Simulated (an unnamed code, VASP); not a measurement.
Ga2O3: VASP beside the unnamed code

```
CELL_PARAMETERS angstrom
4.75426 0.00000 0.00000
-2.37713 4.11731 0.00000
0.00000 0.00000 2.68998
ATOMIC_POSITIONS crystal
Ga 0.66667 0.33333 0.00000
Ga 0.33333 0.66667 0.00000
O 0.66667 0.66667 0.50000
O 0.33333 0.00000 0.50000
O 0.00000 0.33333 0.50000
```

Change from the starting cell: ordered vacancies on the cation sites of tungsten carbide (P-62m, No. 189).

Alike in both runs: task relaxation of cell and atoms; functional PBE; k mesh 6 × 6 × 6; occupations gaussian, width 0.1 eV; no spin polarisation.

```csv
,VASP,unnamed code
version,VASP 6.6.1,unnamed code
potentials or method,"VASP PAW PBE potentials, release 64 (Ga_d, O), cutoff 600 eV","scalar-relativistic, plane waves, PAW"
valence electrons in the cell,44,44
```

The unnamed code gave:

| Item | Value |
| --- | --- |
| gap on the k mesh at the Fermi level, each at its own relaxed structure (eV) | 1.08 |
| relaxed volume (Å³/atom) | 12.86 |
| relaxed length of the cell vector where the two differ most in proportion (Å) | 2.655 |

Q: What did VASP give for the same quantities?

A: gap on the k mesh at the Fermi level, each at its own relaxed structure (eV): 1.06; relaxed volume (Å³/atom): 12.89; relaxed length of the cell vector where the two differ most in proportion (Å): 2.663.

Noted on VASP's run: the volume moved by over 15 %.

Cost of the runs:

- unnamed code: 64 s of wall time on 1 thread of an Arm Neoverse V1, started by `dft run input.yaml --threads 1 --pin off --max-ram 2048MiB --backend cpu --events-out ev --progress --plain --runs-dir out`.

Each run was timed once on a shared host, so it is rough. The unnamed code's time covers its whole relaxation, of 11 steps. The unnamed code was a development build.
